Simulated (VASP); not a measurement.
# Ti3W (P6_3/mmc) in VASP: single point with PBE

Aim: the single point of Ti3W with PBE.

Everything below comes from runs of VASP 6.6.1. Logs are shortened: lines on timing, memory, paths and dates and some standing lists are left out, and cuts for length are marked.

### Step 1. The cell of the first run

It takes space group P6_3/mmc (No. 194, hexagonal). The conventional cell has a = 5.582 Å, b = 5.582 Å, c = 4.481 Å, α = 90.00°, β = 90.00°, γ = 120.00°. Ti (site symmetry mm2) has 4 W at 2.76 to 2.79 Å and 8 Ti at 2.76 to 2.80 Å within 3.6 Å. W (site symmetry -6m2) has 12 Ti at 2.76 to 2.79 Å within 3.6 Å.

### Step 2. Single point, PBE

Contents of INCAR:

```
SYSTEM = Ti3W
PREC = Accurate
ENCUT = 550
EDIFF = 1E-6
ISMEAR = 0
SIGMA = 0.1
LREAL = .False.
LASPH = .True.
NELM = 300
ALGO = All
ISIF = 2
LWAVE = .False.
LCHARG = .True.
GGA = PE
LVHAR = .True.
NBANDS = 60
GGA_COMPAT = .False.
ISEARCH = 1
KPAR = 4
```

Contents of KPOINTS:

```
Automatic mesh
0
Gamma
  6 6 4
  0 0 0
```

Contents of POSCAR:

```
Ti3W
1.0
    5.5822780081      0.0000000000      0.0000000000
   -2.7911390041      4.8343945660      0.0000000000
    0.0000000000      0.0000000000      4.4806394041
Ti W
6 2
Direct
    0.8330000000      0.6660000000      0.2500000000
    0.1670000000      0.8330000000      0.7500000000
    0.3340000000      0.1670000000      0.2500000000
    0.1670000000      0.3340000000      0.7500000000
    0.8330000000      0.1670000000      0.2500000000
    0.6660000000      0.8330000000      0.7500000000
    0.3333333333      0.6666666667      0.2500000000
    0.6666666667      0.3333333333      0.7500000000
```

Potentials or basis: VASP PAW PBE potentials, release 64 (Ti_sv, W_sv).

The run is started by

```console
$ cat potpaw_PBE.64/Ti_sv/POTCAR potpaw_PBE.64/W_sv/POTCAR > POTCAR
$ mpirun -np 4 vasp_std > vasp.out
```

OUTCAR:

```text
SYSTEM = Ti3W
   PREC = Accurate
   ENCUT = 550
   EDIFF = 1E-6
   ISMEAR = 0
   LREAL = .False.
   LASPH = .True.
   NELM = 300
   ISIF = 2
   GGA = PE

 ion  position               nearest neighbor table
   1  0.833  0.666  0.250-   8 2.76   8 2.76   2 2.76   2 2.76   6 2.76   6 2.76   3 2.79   5 2.79
                             7 2.79   7 2.79   3 2.80   5 2.80
   2  0.167  0.833  0.750-   7 2.76   7 2.76   1 2.76   1 2.76   3 2.76   3 2.76   6 2.79   4 2.79
                             8 2.79   8 2.79   6 2.80   4 2.80
   3  0.334  0.167  0.250-   8 2.76   8 2.76   2 2.76   2 2.76   4 2.76   4 2.76   1 2.79   5 2.79
                             7 2.79   7 2.79   1 2.80   5 2.80
   4  0.167  0.334  0.750-   7 2.76   7 2.76   5 2.76   5 2.76   3 2.76   3 2.76   6 2.79   2 2.79
                             8 2.79   8 2.79   6 2.80   2 2.80
   5  0.833  0.167  0.250-   8 2.76   8 2.76   4 2.76   4 2.76   6 2.76   6 2.76   3 2.79   1 2.79
                             7 2.79   7 2.79   3 2.80   1 2.80
   6  0.666  0.833  0.750-   7 2.76   7 2.76   5 2.76   5 2.76   1 2.76   1 2.76   4 2.79   2 2.79
                             8 2.79   8 2.79   4 2.80   2 2.80
   7  0.333  0.667  0.250-   2 2.76   2 2.76   6 2.76   6 2.76   4 2.76   4 2.76   1 2.79   3 2.79
                             5 2.79   5 2.79   1 2.79   3 2.79
   8  0.667  0.333  0.750-   5 2.76   5 2.76   3 2.76   3 2.76   1 2.76   1 2.76   4 2.79   6 2.79
                             2 2.79   2 2.79   4 2.79   6 2.79

  LATTYP: Found a hexagonal cell.
 ALAT       =     5.5822780081
 C/A-ratio  =     0.8026542923

  Lattice vectors:

 A1 = (   5.5822780081,   0.0000000000,   0.0000000000)
 A2 = (  -2.7911390041,   4.8343945660,   0.0000000000)
 A3 = (   0.0000000000,   0.0000000000,   4.4806394041)

Analysis of symmetry for initial positions (statically):
=====================================================================
 Subroutine PRICEL returns:
 Original cell was already a primitive cell.

 Routine SETGRP: Setting up the symmetry group for a
 hexagonal supercell.

 Subroutine GETGRP returns: Found 24 space group operations
 (whereof 12 operations were pure point group operations)
 out of a pool of 24 trial point group operations.

The static configuration has the point symmetry D_3d.
 The point group associated with its full space group is D_6h.

Analysis of symmetry for dynamics (positions and initial velocities):
=====================================================================
 Subroutine PRICEL returns:
 Original cell was already a primitive cell.

 Routine SETGRP: Setting up the symmetry group for a
 hexagonal supercell.

 Subroutine GETGRP returns: Found 24 space group operations
 (whereof 12 operations were pure point group operations)
 out of a pool of 24 trial point group operations.

The dynamic configuration has the point symmetry D_3d.
 The point group associated with its full space group is D_6h.

 Subroutine INISYM returns: Found 24 space group operations
 (whereof 12 operations are pure point group operations),
 and found     1 'primitive' translations

----------------------------------------------------------------------------------------

                                     Primitive cell

  volume of cell :     120.9187

  direct lattice vectors                    reciprocal lattice vectors
     5.582278008  0.000000000  0.000000000     0.179138337  0.103425567  0.000000000
    -2.791139004  4.834394566  0.000000000     0.000000000  0.206851134  0.000000000
     0.000000000  0.000000000  4.480639404     0.000000000  0.000000000  0.223182432

  length of vectors
     5.582278008  5.582278008  4.480639404     0.206851134  0.206851134  0.223182432

  position of ions in fractional coordinates (direct lattice)
     0.833000000  0.666000000  0.250000000
     0.167000000  0.833000000  0.750000000
     0.334000000  0.167000000  0.250000000
     0.167000000  0.334000000  0.750000000
     0.833000000  0.167000000  0.250000000
     0.666000000  0.833000000  0.750000000
     0.333333333  0.666666667  0.250000000
     0.666666667  0.333333333  0.750000000

  ion indices of the primitive-cell ions
   primitive index   ion index
                 1           1
                 2           2
                 3           3
                 4           4
                 5           5
                 6           6
                 7           7
                 8           8

----------------------------------------------------------------------------------------

 KPOINTS: Automatic mesh

Automatic generation of k-mesh.
 Grid dimensions read from file:
 generate k-points for:    6    6    4

 Generating k-lattice:

  Cartesian coordinates                     Fractional coordinates (reciprocal lattice)
     0.029856390  0.017237595  0.000000000     0.166666667  0.000000000  0.000000000
     0.000000000  0.034475189  0.000000000     0.000000000  0.166666667  0.000000000
     0.000000000  0.000000000  0.055795608     0.000000000  0.000000000  0.250000000

  Length of vectors
     0.034475189  0.034475189  0.055795608

  Shift w.r.t. Gamma in fractional coordinates (k-lattice)
     0.000000000  0.000000000  0.000000000

 Subroutine IBZKPT returns following result:
 ===========================================

 Found     21 irreducible k-points:

 Following reciprocal coordinates:
            Coordinates               Weight
  0.000000  0.000000  0.000000      1.000000
  0.166667  0.000000  0.000000      6.000000
  0.333333  0.000000  0.000000      6.000000
  0.500000  0.000000  0.000000      3.000000
  0.166667  0.166667  0.000000      6.000000
  0.333333  0.166667  0.000000     12.000000
[... 13 lines left out ...]
  0.333333  0.166667  0.500000     12.000000
  0.333333  0.333333  0.500000      2.000000
   k-points           NKPTS =     21   k-points in BZ     NKDIM =     21   number of bands    NBANDS=     60
   number of dos      NEDOS =    301   number of ions     NIONS =      8
   total plane-waves  NPLWV =  82944
   dimension x,y,z NGX =    48 NGY =   48 NGZ =   36
   dimension x,y,z NGXF=    96 NGYF=   96 NGZF=   72
   ions per type =               6   2
   NGX,Y,Z   is equivalent  to a cutoff of  14.29, 14.29, 13.36 a.u.
   NGXF,Y,Z  is equivalent  to a cutoff of  28.59, 28.59, 26.71 a.u.
 SYSTEM =  Ti3W
   PREC   = accura    normal or accurate (medium, high low for compatibility)
   ISTART =      0    job   : 0-new  1-cont  2-samecut
   ICHARG =      2    charge: 1-file 2-atom 10-const
   ISPIN  =      1    spin polarized calculation?
   LNONCOLLINEAR =      F non collinear calculations
   LSORBIT =      F    spin-orbit coupling
   LASPH  =      T    aspherical Exc in radial PAW
   ENCUT  =  550.0 eV  40.42 Ry    6.36 a.u.  10.67 10.67  8.57*2*pi/ulx,y,z
   NELM   =    300;   NELMIN=  2; NELMDL= -5     # of ELM steps
   EDIFF  = 0.1E-05   stopping-criterion for ELM
   LREAL  =      F    real-space projection
   EDIFFG = 0.1E-04   stopping-criterion for IOM
   NSW    =      0    number of steps for IOM
   IBRION =     -1    ionic relax: 0-MD 1-quasi-New 2-CG
   NFREE  =      0    steps in history (QN), initial steepest desc. (CG)
   ISIF   =      2    stress and relaxation
   ISYM   =      2    0-nonsym 1-usesym 2-fastsym
   POTIM  = 0.5000    time-step for ionic-motion
   TEBEG  =    0.0;   TEEND  =   0.0 temperature during run
   PSTRESS=    0.0 pullay stress
   NELECT =     100.0000    total number of electrons
   NUPDOWN=      -1.0000    fix difference up-down
   EMIN   =  10.00;   EMAX   =-10.00  energy-range for DOS
   EFERMI =   0.00;   METHOD = LEGACY
   ISMEAR =     0;   SIGMA  =   0.10  broadening in eV -4-tet -1-fermi 0-gaus
   EFERMI_NEDOS =   21; number of points for ismear=-14 and -15
   IALGO  =     58    algorithm
   IMIX   =      4    mixing-type and parameters
     AMIX     =   0.40;   BMIX     =  1.00
     AMIX_MAG =   1.60;   BMIX_MAG =  1.00
  volume/ion in A,a.u.               =      15.11       102.00
  Fermi-wavevector in a.u.,A,eV,Ry     =   1.536657  2.903861 32.127644  2.361315
  Thomas-Fermi vector in A             =   2.643275
   LORBIT       =      0    0 simple, 1 ext, 2 COOP (PROOUT), +10 PAW based schemes
   GGA     = PE    functional components
   LHFCALC =     F    Hartree Fock is set to
   AEXX    =    0.0000 exact exchange contribution
   IVDW    =     0    specifies the selected vdW correction
   LEPSILON=     F    determine dielectric tensor
   LRPA    =     F    only Hartree local field effects (RPA)
 non-spin polarized calculation
 Gauss-broadening in eV      SIGMA  =   0.10
  energy-cutoff  :      550.00
  volume of cell :      120.92
 maximum number of plane-waves:      3569
 NGX is ok and might be reduce to    48

 number of electron     100.0000000 magnetization

 number of electron      99.9999977 magnetization

 Free energy of the ion-electron system (eV)
  ---------------------------------------------------
  ext. energy  EPLUGINS =         0.00000000
  ---------------------------------------------------
  free energy    TOTEN  =       -70.91060125 eV

  energy without entropy =      -70.84351717  energy(sigma->0) =      -70.87705921

 E-fermi :  10.3540     XC(G=0): -12.6149

 val. band max:       10.3372097569   @ k =   0.5000   0.0000   0.2500
 cond. band min:      10.3609045804   @ k =   0.5000   0.0000   0.2500
 fundamental gap:      0.0236948235
 Fermi energy:        10.3540388036

 k-point     1 :       0.0000    0.0000    0.0000
  band No.  band energies     occupation
      1     -62.9644      2.00000
      2     -62.9632      2.00000
      3     -46.2861      2.00000
      4     -46.1487      2.00000
      5     -46.1487      2.00000
      6     -46.1360      2.00000
[... 52 lines left out ...]
     59      11.5389      0.00000
     60      11.5767      0.00000

 k-point     2 :       0.1667    0.0000    0.0000
  band No.  band energies     occupation
      1     -62.9644      2.00000
      2     -62.9633      2.00000
      3     -46.2788      2.00000
      4     -46.1573      2.00000
      5     -46.1490      2.00000
      6     -46.1332      2.00000
[... 1194 lines left out ...]
      4     -46.1643      2.00000
      5     -46.1616      2.00000
      6     -46.1616      2.00000
[... 52 lines left out ...]
     59      11.9460      0.00000
     60      11.9620      0.00000

------------------------ aborting loop because EDIFF is reached ----------------------------------------

  FORCE on cell =-STRESS in cart. coord.  units (eV):
  Direction    XX          YY          ZZ          XY          YZ          ZX
  --------------------------------------------------------------------------------------
  -------------------------------------------------------------------------------------
  Total       13.8603217     13.8603217     16.0449322     -0.0000000      0.0000000      0.0000000
  in kB      183.6497517    183.6497517    212.5959177     -0.0000000      0.0000000      0.0000000
  external PRESSURE =     193.2984737 kB  Pullay stress =       0.0000000 kB

 VOLUME and BASIS-vectors are now :
 -----------------------------------------------------------------------------
  energy-cutoff  :      550.00
  volume of cell :      120.92
      direct lattice vectors                 reciprocal lattice vectors
     5.582278008  0.000000000  0.000000000     0.179138337  0.103425567  0.000000000
    -2.791139004  4.834394566  0.000000000     0.000000000  0.206851134  0.000000000
     0.000000000  0.000000000  4.480639404     0.000000000  0.000000000  0.223182432

 POSITION                                       TOTAL-FORCE (eV/Angst)
 -----------------------------------------------------------------------------------
      2.79114      3.21971      1.12016         0.000000     -0.129762      0.000000
     -1.39278      4.02705      3.36048         0.112377     -0.064881      0.000000
      1.39836      0.80734      1.12016         0.112377      0.064881      0.000000
     -0.00000      1.61469      3.36048        -0.000000      0.129762     -0.000000
      4.18392      0.80734      1.12016        -0.112377      0.064881      0.000000
      1.39278      4.02705      3.36048        -0.112377     -0.064881      0.000000
     -0.00000      3.22293      1.12016        -0.000000      0.000000     -0.000000
      2.79114      1.61146      3.36048         0.000000      0.000000     -0.000000
 -----------------------------------------------------------------------------------
    total drift:                               -0.000001      0.000000     -0.000000

  FREE ENERGIE OF THE ION-ELECTRON SYSTEM (eV)
  ---------------------------------------------------
  free  energy   TOTEN  =       -70.9106012534 eV

  energy  without entropy=      -70.8435151623  energy(sigma->0) =      -70.87705821
```

It took 2.1 min on 4 MPI ranks of Intel Xeon 6975P-C (Granite Rapids), shared host; peak memory 0.47 GiB.

Results:

| Item | Value |
| --- | --- |
| Free energy | -70.9106 eV |
| Pressure | 19.3 GPa |
| Largest force | 0.130 eV/Å |
| Band gap on the k mesh | zero (bands 50 and 51 overlap by 0.75 eV) |

Forces on the atoms (eV/Å):
```
Ti   0.000 -0.130  0.000
Ti   0.112 -0.065  0.000
Ti   0.112  0.065  0.000
Ti   0.000  0.130  0.000
Ti  -0.112  0.065  0.000
Ti  -0.112 -0.065  0.000
W    0.000  0.000  0.000
W    0.000  0.000  0.000
```

Caveat: the cell stands under pressure; spin-orbit coupling is left out, which moves the levels of the heavy elements.

The gap in the log of VASP goes by the Fermi energy; the results here count the filled bands.